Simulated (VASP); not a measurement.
**Ti12C: relaxation of the atoms with PBEsol**

Ti12C, a slab with vacuum:

```
Ti C
1.0
     5.73526    0.00000    0.00000
     0.00000    5.73526    0.00000
     0.00000    0.00000   19.27006
Ti C
12 1
Direct
  0.25000 0.25000 0.20758
  0.25000 0.75000 0.20758
  0.75000 0.25000 0.20758
  0.75000 0.75000 0.20758
  0.00000 0.00000 0.30530
  0.00000 0.50000 0.30530
  0.50000 0.00000 0.30530
  0.50000 0.50000 0.30530
  0.25000 0.25000 0.40322
  0.25000 0.75000 0.40322
  0.75000 0.25000 0.40322
  0.75000 0.75000 0.40322
  0.25000 0.25000 0.52569
```

```yaml
Program: VASP 6.6.1
Task: relaxation of the atoms
Functional: PBEsol
Potentials_or_basis: VASP PAW PBE potentials, release 64 (Ti_sv, C)
Cutoff: 520 eV
k_mesh: 5 × 5 × 1
Occupations: gaussian, width 0.1 eV
Spin: no spin polarisation
Dipole_correction: yes
Atoms_held_fixed_from_0: "[0, 1, 2, 3, 4, 5, 6, 7, 8, 9, 10, 11]"
Further_INCAR_settings: ALGO = Normal; EDIFF = 1e-07; IBRION = 2; EDIFFG = -0.025; NSW = 36
Atoms_held_along_some_axes_from_0: atom 12 along a and b
```

| Property | Result |
| --- | --- |
| Energy gained by relaxing | 93.9 meV/atom |
| Ionic steps | 7 |
| Band gap on the k mesh | zero (bands 74 and 75 overlap by 0.21 eV) |

The path:
| step | energy change (eV) | largest force on free atoms (eV/Å) | pressure (GPa) |
| --- | --- | --- | --- |
| 1 | 0.0000 | 3.0877 | -1.62 |
| 2 | -0.4525 | 2.9468 | -1.51 |
| 3 | -1.1935 | 1.0372 | -0.62 |
| 4 | -1.1897 | 0.9298 | -0.97 |
| 5 | -1.2197 | 0.1284 | -0.82 |
| 6 | -1.2202 | 0.0523 | -0.79 |
| 7 | -1.2202 | 0.0133 | -0.80 |

Final structure:
```
Ti C
1.0
     5.73526    0.00000    0.00000
     0.00000    5.73526    0.00000
     0.00000    0.00000   19.27006
Ti C
12 1
Cartesian
  1.4338 1.4338 4.0000
  1.4338 4.3014 4.0000
  4.3014 1.4338 4.0000
  4.3014 4.3014 4.0000
  0.0000 0.0000 5.8831
  0.0000 2.8676 5.8831
  2.8676 0.0000 5.8831
  2.8676 2.8676 5.8831
  1.4338 1.4338 7.7701
  1.4338 4.3014 7.7701
  4.3014 1.4338 7.7701
  4.3014 4.3014 7.7701
  1.4338 1.4338 9.5887
```

Levels at points of the mesh, in eV from the Fermi level:
```
           k point  band 71  band 72  band 73  band 74  band 75  band 76
(0.00, 0.00, 0.00)    -0.11    -0.11    -0.02    -0.01     0.29     0.53
```

Wall time 26 min on 4 MPI ranks on Intel(R) Xeon(R) 6975P-C (Granite Rapids) (shared host), peak memory 0.93 GiB a rank.

Caveat: the PAW data sets were made with another functional, which shifts forces and pressure a little.
